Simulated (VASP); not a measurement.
A run of VASP 6.6.1 is set up as follows.

File POSCAR:

```
SrTiO3
1.0
    3.9068515009      0.0000000000      0.0000000000
    0.0000000000      3.9068515009      0.0000000000
    0.0000000000      0.0000000000      3.9068515009
Sr Ti O
1 1 3
Direct
    0.0000000000      0.0000000000      0.0000000000
    0.5000000000      0.5000000000      0.5000000000
    0.5000000000      0.0000000000      0.5000000000
    0.5000000000      0.5000000000      0.0000000000
    0.0000000000      0.5000000000      0.5000000000
```

Contents of INCAR.step1:

```
ALGO = Normal
EDIFF = 1E-5
ENCUT = 520
GGA = PE
ISIF = 2
ISMEAR = 0
LASPH = True
LCHARG = False
LREAL = False
LWAVE = True
NBANDS = 28
NELM = 60
PREC = Accurate
SIGMA = 0.01
```

File INCAR.step2:

```
AEXX = 0.25
ALGO = Normal
EDIFF = 1E-7
ENCUT = 520
GGA = PE
ISIF = 2
ISMEAR = 0
ISTART = 1
LASPH = True
LCHARG = False
LHFCALC = True
LREAL = False
LWAVE = False
NBANDS = 28
NELM = 60
PREC = Accurate
PRECFOCK = Fast
SIGMA = 0.01
```

File KPOINTS:

```
k-points
0
Gamma
  4 4 4
```

Potentials or basis: VASP PAW PBE potentials, release 64 (Sr_sv, Ti_sv, O).

Command:

```sh
$ cat potpaw_PBE.64/Sr_sv/POTCAR potpaw_PBE.64/Ti_sv/POTCAR potpaw_PBE.64/O/POTCAR > POTCAR
$ cp INCAR.step1 INCAR
$ mpirun -np 1 vasp_std > vasp.out
$ cp INCAR.step2 INCAR
$ mpirun -np 1 vasp_std > vasp.out
```

Estimate the pressure.

-1.3 GPa.

Predict the band gap on the k mesh.

4.05 eV (least direct gap 4.43 eV).

Caveat: the PAW data sets were made with another functional, which shifts forces and pressure a little. A k mesh can miss the band edges.

Time and hardware: the PBE0 single point behind this (5 atoms in its input) took 25 min (wall time) on one MPI rank of Intel Xeon Platinum 8375C (Ice Lake). The host was shared with other jobs, which can slow a run.
